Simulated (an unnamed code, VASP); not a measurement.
# GaN: VASP beside the unnamed code

```
Ga N
1.0
     3.18900    0.00000    0.00000
    -1.59450    2.76176    0.00000
     0.00000    0.00000    5.18500
Ga N
2 2
Cartesian
  0.0000 1.8412 0.0000
  1.5945 0.9206 2.5925
  0.0000 1.8412 1.9547
  1.5945 0.9206 4.5472
```

Alike in both runs: task relaxation of cell and atoms; functional r2SCAN; k mesh 12 × 12 × 6; occupations gaussian, width 0.02 eV; no spin polarisation.

```csv
,VASP,unnamed code
version,VASP 6.6.1,unnamed code
potentials or method,"VASP PAW PBE potentials, release 64 (Ga_d, N)","scalar-relativistic, plane waves, PAW"
plane-wave cutoff (eV),600,500
valence electrons in the cell,36,36
```

```tsv
	VASP	unnamed code	unnamed code less VASP
gap on the k mesh at the Fermi level, each at its own relaxed structure (eV)	2.30	2.35	+0.046
relaxed volume (Å³/atom)	11.44	11.37	-0.062
relaxed length of the cell vector where the two differ most in proportion (Å)	5.194	5.184	-0.0096
```

VASP's potentials were made for PBE, not for r2SCAN.

Run times:

- unnamed code: 8.1 s of wall time on 4 threads of an AMD EPYC 9R45 (Zen 5), started by `dft run input.yaml --threads 4 --pin off --max-ram 10240MiB --backend cpu --events-out ev --progress --plain --runs-dir out`.

Each time is that of a single run on a shared host, so it is rough. The unnamed code's time covers its whole relaxation, of 6 steps. The unnamed code was a development build. These times show the scale of the cost.
